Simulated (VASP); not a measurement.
TePb:

```
CELL_PARAMETERS angstrom
0.00000 3.26786 3.26786
3.26786 0.00000 3.26786
3.26786 3.26786 0.00000
ATOMIC_POSITIONS crystal
Te 0.50000 0.50000 0.50000
Pb 0.00000 0.00000 0.00000
```

Program: VASP 6.6.1. Alike in all runs: task single point; potentials or basis VASP PAW PBE potentials, release 64 (Te, Pb_d); no spin polarisation; cell as given; k mesh 4 × 4 × 4; cutoff (eV) 520.

Problem. Order these runs on this cell by their band gap on the k mesh, lowest first.
A. level PBE-based global hybrid with 15 % exact exchange; smearing gaussian 0.01 eV; share of exact exchange 0.15
B. level HSE06; smearing methfessel-paxton 0.2 eV; share of exact exchange 0.25; screening parameter 0.2079 1/Å
C. level PBE-based screened hybrid with 5 % exact exchange; smearing gaussian 0.01 eV; share of exact exchange 0.05; screening parameter 0.2078 1/Å

Solution. C (0.87 eV), B (1.17 eV), A (1.40 eV).

Caveats: spin-orbit coupling is left out, which moves the levels of the heavy elements.

A k mesh can miss the band edges.

Time and hardware: 3 timed runs behind this (inputs of 2 atoms) took 6 to 16 min of wall time each, on one MPI rank of AMD EPYC 7R13 (Zen 3). Of these: HSE06 single point, 12 min. Launch command: `mpirun -np 1 vasp_std > vasp.out`. The hosts were shared, so the times are rough.
